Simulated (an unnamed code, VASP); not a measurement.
## Ti2C: VASP beside the unnamed code

INCAR

```
SYSTEM = Ti2C
PREC     = Accurate       ! precision mode
ENCUT    = 520            ! plane-wave cutoff, eV
EDIFF    = 1E-7           ! SCF threshold, eV
ISMEAR   = 0              ! smearing method
SIGMA    = 0.1            ! smearing width, eV
LREAL    = .FALSE.        ! projectors in reciprocal space
LASPH    = .TRUE.         ! aspherical terms in the spheres
NELM     = 60             ! most SCF steps
ALGO     = Normal         ! electronic algorithm
ISIF     = 2              ! what is computed and relaxed
LWAVE    = .FALSE.        ! write WAVECAR
LCHARG   = .FALSE.        ! write CHGCAR
NBANDS   = 21             ! bands
```

Contents of KPOINTS:

```
regular mesh
0
G
  18 18 18
  0 0 0
```

The input POSCAR:

```
Ti2C
1.0
    1.5417572175      0.8901339445      4.8273270015
   -1.5417572175      0.8901339445      4.8273270015
    0.0000000000     -1.7802678891      4.8273270015
Ti C
2 1
Direct
    0.2453083651      0.2453083651      0.2453083651
    0.7546916349      0.7546916349      0.7546916349
    0.5000000000      0.5000000000      0.5000000000
```

Input for the unnamed code:

```yaml
crystal:
  lattice:
    - [1.5417572175, 0.8901339445, 4.8273270015]
    - [-1.5417572175, 0.8901339445, 4.8273270015]
    - [0.0, -1.7802678891, 4.8273270015]
  atoms:
    - { symbol: Ti, position: [0.2453083651, 0.2453083651, 0.2453083651] }
    - { symbol: Ti, position: [0.7546916349, 0.7546916349, 0.7546916349] }
    - { symbol: C, position: [0.5, 0.5, 0.5] }
basis:
  ecutwfc: 420
kpoints:
  mp_grid: { grid: [18, 18, 18] }
  band_path:
    path:
      - [[0.0, 0.0, 0.0], [0.5, 0.5, 0.5], [0.81066571, 0.18933429, 0.5]]
      - [[0.5, -0.18933429, 0.18933429], [0.5, 0.0, 0.0], [0.0, 0.0, 0.0], [0.34466715, -0.34466715, 0.0]]
      - [[0.65533285, 0.0, 0.34466715], [0.5, 0.0, 0.5], [0.0, 0.0, 0.0]]
    npoints: 14
hamiltonian:
  xc: lda
scf:
  occupations: { method: gaussian, width: 0.1 }
  n_extra_bands: 7
output:
  forces: true
  stress: true
  eigenvalues: true
  populations: true
  dos: { projected: true, de: 0.02, nscf_kmesh: { grid: [27, 27, 27] } }
  bader: true
  write_density: true
  write_potential: true
  elf: true
  volumetric_format: npy
```

Alike in both runs: task single point; functional LDA; k mesh 18 × 18 × 18; occupations gaussian, width 0.1 eV; no spin polarisation.

```csv
,VASP,unnamed code
version,VASP 6.6.1,unnamed code
potentials or method,"VASP PAW LDA potentials, release 64 (Ti_sv, C), cutoff 520 eV","scalar-relativistic, plane waves, PAW"
valence electrons in the cell,28,28
```

```csv
,VASP,unnamed code,unnamed code less VASP
gap on the k mesh at the Fermi level (eV),none,none,-
pressure (GPa),-9.3,-9.8,-0.46
"traceless stress, the component that is largest in VASP (GPa)",0.29,0.33,+0.037
rms of the force components (eV/Å),0.161,0.184,+0.0230
```

LDA's correlation is that of Perdew and Zunger in VASP and of Perdew and Wang (1992) in the unnamed code. Atom by atom the forces differ by 0.023 eV/Å (rms over components). A gap of «none» marks a metal or a gap that the smearing closes.

Run times:

- unnamed code: 121 s of wall time on 1 thread of an Intel Xeon at 2.7 GHz, started by `dft run input.yaml --threads 1 --pin off --max-ram 2560MiB --backend cpu --events-out ev --progress --plain --runs-dir out`.

Each run was timed once on a host shared with other jobs, which can slow it. A time includes anything else that the run computed. The unnamed code was a development build. These times show the scale of the cost.
